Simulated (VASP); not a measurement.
# YbBi (P-6m2) in VASP: further runs, part 2 of 2

VASP 6.6.1.

## (3) Single point, PBE+U, collinear spin, ferromagnetic start

Input file INCAR:

```
PREC = Accurate
ENCUT = 600
EDIFF = 1E-6
ISMEAR = 0
SIGMA = 0.05
LREAL = False
LASPH = True
NELM = 200
ALGO = Normal
ISIF = 2
LWAVE = False
LCHARG = False
ISPIN = 2
MAGMOM = 0.5 0
LORBIT = 11
LMAXMIX = 6
LDAU = True
LDAUTYPE = 2
LDAUL = 3 -1
LDAUU = 6 0
LDAUJ = 0 0
LDAUPRINT = 1
GGA = PE
NBANDS = 30
GGA_COMPAT = False
```

Input file KPOINTS:

```
regular mesh
0
Gamma
  8 8 8
```

Input file POSCAR:

```
YbBi
1.0
    4.0763409726      0.0000000000      0.0000000000
   -2.0381704863      3.5302148368      0.0000000000
    0.0000000000      0.0000000000      4.6625063472
Yb Bi
1 1
Direct
    0.0000000000      0.0000000000      0.0000000000
    0.6666666667      0.3333333333      0.5000000000
```

Potentials or basis: VASP PAW PBE potentials, release 64 (Yb, Bi_d).

Started as:

```sh
$ cat potpaw_PBE.64/Yb/POTCAR potpaw_PBE.64/Bi_d/POTCAR > POTCAR
$ mpirun -np 1 vasp_std > vasp.out
```

OUTCAR:

```text
PREC = Accurate
   ENCUT = 600
   EDIFF = 1E-6
   ISMEAR = 0
   LREAL = False
   LASPH = True
   NELM = 200
   ISIF = 2
   ISPIN = 2
   LORBIT = 11
   GGA = PE

 ion  position               nearest neighbor table
   1  0.000  0.000  0.000-   2 3.31   2 3.31   2 3.31   2 3.31   2 3.31   2 3.31
   2  0.667  0.333  0.500-   1 3.31   1 3.31   1 3.31   1 3.31   1 3.31   1 3.31

  LATTYP: Found a hexagonal cell.
 ALAT       =     4.0763409726
 C/A-ratio  =     1.1437969440

  Lattice vectors:

 A1 = (   4.0763409726,   0.0000000000,   0.0000000000)
 A2 = (  -2.0381704863,   3.5302148368,   0.0000000000)
 A3 = (   0.0000000000,   0.0000000000,   4.6625063472)

Analysis of symmetry for initial positions (statically):
=====================================================================
 Subroutine PRICEL returns:
 Original cell was already a primitive cell.

 Routine SETGRP: Setting up the symmetry group for a
 hexagonal supercell.

 Subroutine GETGRP returns: Found 12 space group operations
 (whereof 12 operations were pure point group operations)
 out of a pool of 24 trial point group operations.

The static configuration has the point symmetry D_3h.

Analysis of symmetry for dynamics (positions and initial velocities):
=====================================================================
 Subroutine PRICEL returns:
 Original cell was already a primitive cell.

 Routine SETGRP: Setting up the symmetry group for a
 hexagonal supercell.

 Subroutine GETGRP returns: Found 12 space group operations
 (whereof 12 operations were pure point group operations)
 out of a pool of 24 trial point group operations.

The dynamic configuration has the point symmetry D_3h.

Analysis of structural, dynamic, and magnetic symmetry:
=====================================================================
 Subroutine PRICEL returns:
 Original cell was already a primitive cell.

 Routine SETGRP: Setting up the symmetry group for a
[... 172 lines left out ...]
  0.0000 -0.0000  0.0000  0.0000 -0.0000  0.9875 -0.0000
  0.0000  0.0000  0.0000 -0.0000  0.0000 -0.0000  0.9872

 occupancies and eigenvectors

  o =  0.9855  v = -0.0000 -0.0000  0.0000  0.0000 -1.0000 -0.0000  0.0000  0.0000  0.0000  0.0000  0.0000  0.0000  0.0000  0.0000      0.0000  0.0000  0.0000  0.0000  0.0000  0.0000  0.0000  0.0000  0.0000  0.0000  0.0000  0.0000  0.0000  0.0000
  o =  0.9855  v =  0.0000 -0.0000 -1.0000  0.0000 -0.0000  0.0000  0.0000  0.0000  0.0000  0.0000  0.0000  0.0000  0.0000  0.0000      0.0000  0.0000  0.0000  0.0000  0.0000  0.0000  0.0000  0.0000  0.0000  0.0000  0.0000  0.0000  0.0000  0.0000
  o =  0.9858  v =  0.0000  0.0000  0.0000  0.0000  0.0000  0.0000  0.0000 -0.0000  0.0000  0.0000  0.0000 -1.0000  0.0000  0.0000      0.0000  0.0000  0.0000  0.0000  0.0000  0.0000  0.0000  0.0000  0.0000  0.0000  0.0000  0.0000  0.0000  0.0000
  o =  0.9858  v =  0.0000  0.0000  0.0000  0.0000  0.0000  0.0000  0.0000  0.0000  0.0000 -1.0000  0.0000 -0.0000  0.0000  0.0000      0.0000  0.0000  0.0000  0.0000  0.0000  0.0000  0.0000  0.0000  0.0000  0.0000  0.0000  0.0000  0.0000  0.0000
  o =  0.9872  v =  0.0000  0.0000  0.0000  0.0000  0.0000  0.0000  0.0000 -0.0000 -0.0000  0.0000  0.0000  0.0000  0.0000  1.0000      0.0000  0.0000  0.0000  0.0000  0.0000  0.0000  0.0000  0.0000  0.0000  0.0000  0.0000  0.0000  0.0000  0.0000
  o =  0.9872  v = -0.0000 -0.0000 -0.0000 -0.0000 -0.0000 -0.0000 -1.0000  0.0000  0.0000  0.0000  0.0000  0.0000  0.0000  0.0000      0.0000  0.0000  0.0000  0.0000  0.0000  0.0000  0.0000  0.0000  0.0000  0.0000  0.0000  0.0000  0.0000  0.0000
  o =  0.9875  v = -0.0000 -0.8541  0.0000 -0.0000  0.0000  0.5201  0.0000  0.0000  0.0000  0.0000  0.0000  0.0000  0.0000  0.0000      0.0000  0.0000  0.0000  0.0000  0.0000  0.0000  0.0000  0.0000  0.0000  0.0000  0.0000  0.0000  0.0000  0.0000
  o =  0.9875  v = -0.0000  0.5201 -0.0000 -0.0000 -0.0000  0.8541 -0.0000  0.0000  0.0000  0.0000  0.0000  0.0000  0.0000  0.0000      0.0000  0.0000  0.0000  0.0000  0.0000  0.0000  0.0000  0.0000  0.0000  0.0000  0.0000  0.0000  0.0000  0.0000
  o =  0.9875  v =  0.0000  0.0000  0.0000  0.0000  0.0000  0.0000  0.0000  0.0000  0.9997  0.0000  0.0000  0.0000 -0.0238  0.0000      0.0000  0.0000  0.0000  0.0000  0.0000  0.0000  0.0000  0.0000  0.0000  0.0000  0.0000  0.0000  0.0000  0.0000
  o =  0.9875  v =  0.0000  0.0000  0.0000  0.0000  0.0000  0.0000  0.0000 -0.0000  0.0238  0.0000 -0.0000  0.0000  0.9997 -0.0000      0.0000  0.0000  0.0000  0.0000  0.0000  0.0000  0.0000  0.0000  0.0000  0.0000  0.0000  0.0000  0.0000  0.0000
  o =  0.9886  v =  1.0000 -0.0000  0.0000 -0.0000 -0.0000  0.0000 -0.0000  0.0000  0.0000  0.0000  0.0000  0.0000  0.0000  0.0000      0.0000  0.0000  0.0000  0.0000  0.0000  0.0000  0.0000  0.0000  0.0000  0.0000  0.0000  0.0000  0.0000  0.0000
  o =  0.9886  v =  0.0000  0.0000  0.0000  0.0000  0.0000  0.0000  0.0000  1.0000 -0.0000  0.0000 -0.0000 -0.0000  0.0000  0.0000      0.0000  0.0000  0.0000  0.0000  0.0000  0.0000  0.0000  0.0000  0.0000  0.0000  0.0000  0.0000  0.0000  0.0000
  o =  0.9897  v =  0.0000  0.0000  0.0000  0.0000  0.0000  0.0000  0.0000 -0.0000  0.0000 -0.0000 -1.0000 -0.0000 -0.0000  0.0000      0.0000  0.0000  0.0000  0.0000  0.0000  0.0000  0.0000  0.0000  0.0000  0.0000  0.0000  0.0000  0.0000  0.0000
  o =  0.9897  v = -0.0000 -0.0000 -0.0000 -1.0000 -0.0000 -0.0000  0.0000  0.0000  0.0000  0.0000  0.0000  0.0000  0.0000  0.0000      0.0000  0.0000  0.0000  0.0000  0.0000  0.0000  0.0000  0.0000  0.0000  0.0000  0.0000  0.0000  0.0000  0.0000

 number of electron      39.0000002 magnetization      -0.0007583

 Free energy of the ion-electron system (eV)
  ---------------------------------------------------
  ext. energy  EPLUGINS =         0.00000000
  ---------------------------------------------------
  free energy    TOTEN  =        -7.75322525 eV

  energy without entropy =       -7.75206175  energy(sigma->0) =       -7.75264350

 E-fermi :   4.0034     XC(G=0):  -9.6799

 val. band max:        3.9696882783   @ k =   0.5000   0.0000   0.3750
 cond. band min:       4.0562395687   @ k =   0.3750   0.0000   0.5000
 fundamental gap:      0.0865512904
 Fermi energy:         4.0033739447

 spin component 1

 k-point     1 :       0.0000    0.0000    0.0000
  band No.  band energies     occupation
      1     -46.3981      1.00000
      2     -18.9714      1.00000
      3     -18.9714      1.00000
      4     -18.9176      1.00000
      5     -18.1170      1.00000
      6     -18.1170      1.00000
[... 1577 lines left out ...]
     29      13.7427      0.00000
     30      15.1097      0.00000

 [... further k-points ...]

------------------------ aborting loop because EDIFF is reached ----------------------------------------

  FORCE on cell =-STRESS in cart. coord.  units (eV):
  Direction    XX          YY          ZZ          XY          YZ          ZX
  --------------------------------------------------------------------------------------
  -------------------------------------------------------------------------------------
  Total        0.0339107      0.0339107     -0.0836456      0.0000000      0.0000000      0.0000000
  in kB        0.8097609      0.8097609     -1.9973878      0.0000000      0.0000000      0.0000000
  external PRESSURE =      -0.1259554 kB  Pullay stress =       0.0000000 kB

 VOLUME and BASIS-vectors are now :
 -----------------------------------------------------------------------------
  energy-cutoff  :      600.00
  volume of cell :       67.10
      direct lattice vectors                 reciprocal lattice vectors
     4.076340973  0.000000000  0.000000000     0.245318045  0.141634440  0.000000000
    -2.038170486  3.530214837  0.000000000     0.000000000  0.283268879  0.000000000
     0.000000000  0.000000000  4.662506347     0.000000000  0.000000000  0.214476920

 POSITION                                       TOTAL-FORCE (eV/Angst)
 -----------------------------------------------------------------------------------
      0.00000      0.00000      0.00000        -0.000000     -0.000000      0.000000
      2.03817      1.17674      2.33125         0.000000      0.000000      0.000000
 -----------------------------------------------------------------------------------
    total drift:                               -0.000000      0.000000      0.000000

  FREE ENERGIE OF THE ION-ELECTRON SYSTEM (eV)
  ---------------------------------------------------
  free  energy   TOTEN  =        -7.7532252515 eV

  energy  without entropy=       -7.7520617483  energy(sigma->0) =       -7.75264350

 total charge

# of ion       s       p       d       f       tot
--------------------------------------------------
    1        2.126   6.039   0.253  13.816  22.234
    2        1.474   1.538   9.887   0.000  12.899
--------------------------------------------------
tot          3.600   7.577  10.139  13.816  35.133

 magnetization (x)

# of ion       s       p       d       f       tot
--------------------------------------------------
    1        0.000   0.000  -0.000  -0.000  -0.000
    2        0.000   0.000   0.000   0.000   0.000
--------------------------------------------------
tot          0.000   0.000  -0.000  -0.000  -0.000
```

OSZICAR:

```text
N       E                     dE             d eps       ncg     rms          rms(c)
DAV:   1     0.346963110527E+03    0.34696E+03   -0.16717E+04  8800   0.924E+03
DAV:   2     0.479355801954E+02   -0.29903E+03   -0.28600E+03  8156   0.113E+03
[... 21 lines left out ...]
DAV:  24    -0.775313866008E+01    0.14798E-03   -0.33237E-04 11592   0.707E-01    0.116E+00
DAV:  25    -0.775317881489E+01   -0.40155E-04   -0.80081E-05 10422   0.170E-01    0.997E-01
DAV:  26    -0.775324133726E+01   -0.62522E-04   -0.11052E-04 10112   0.988E-01    0.566E-01
DAV:  27    -0.775322020337E+01    0.21134E-04   -0.22669E-04 10008   0.780E-01    0.205E-01
DAV:  28    -0.775322450273E+01   -0.42994E-05   -0.51713E-05 10256   0.868E-02    0.618E-02
DAV:  29    -0.775322525146E+01   -0.74874E-06   -0.36488E-06  7348   0.859E-02
   1 F= -.77532253E+01 E0= -.77526435E+01  d E =-.116350E-02  mag=    -0.0005
```

stdout:

```text
POSCAR found type information on POSCAR YbBi
 POSCAR found :  2 types and       2 ions
 scaLAPACK will be used
 LDA part: xc-table for (Slater+PW92), standard interpolation
 POSCAR, INCAR and KPOINTS ok, starting setup
 FFT: planning ... GRIDC
 FFT: planning ... GRID_SOFT
 FFT: planning ... GRID
 WAVECAR not read
 entering main loop
```

It took 19 min on 1 thread of Intel Xeon 8259CL, shared host; peak memory 0.41 GiB.

What came out:

| Item | Value |
| --- | --- |
| Free energy | -7.7532 eV |
| Pressure | 0.0 GPa |
| Net moment | 0.00 μB per cell |
| Valence electrons inside the program's atomic spheres | Yb 22.23; Bi 12.90 |

Levels at points of the mesh, in eV from the Fermi level:
Spin up:
```
           k point  band 16  band 17  band 18  band 19  band 20  band 21  band 22  band 23
(0.00, 0.00, 0.00)    -1.21    -1.20    -0.65    -0.46     0.97     0.97     3.11     4.77
(0.50, 0.00, 0.00)    -1.20    -1.20    -1.19    -0.76     0.62     1.18     3.19     4.23
(0.00, 0.00, 0.50)    -1.20    -1.18    -1.18     1.55     1.55     3.19     3.19     3.52
(0.50, 0.00, 0.50)    -1.21    -1.20    -1.18    -1.18    -0.13     0.59     3.82     4.11
```
Spin down:
```csv
k point,band 17,band 18,band 19,band 20,band 21,band 22
"(0.00, 0.00, 0.00)",-1.20,-0.65,-0.45,0.97,0.97,3.11
"(0.50, 0.00, 0.00)",-1.20,-1.19,-0.76,0.62,1.18,3.19
"(0.00, 0.00, 0.50)",-1.18,-1.18,1.55,1.55,3.19,3.19
"(0.50, 0.00, 0.50)",-1.20,-1.18,-1.18,-0.13,0.59,3.82
```

Eigenvalues of the final occupation matrices:
```
    site  spin  trace                         eigenvalues
site 1 f     1   6.91  0.99 0.99 0.99 0.99 0.99 0.99 0.99
site 1 f     2   6.91  0.99 0.99 0.99 0.99 0.99 0.99 0.99
```

Caveat: spin-orbit coupling is left out, which moves the levels of the heavy elements. The state reached can hang on the start; a lower one may exist.
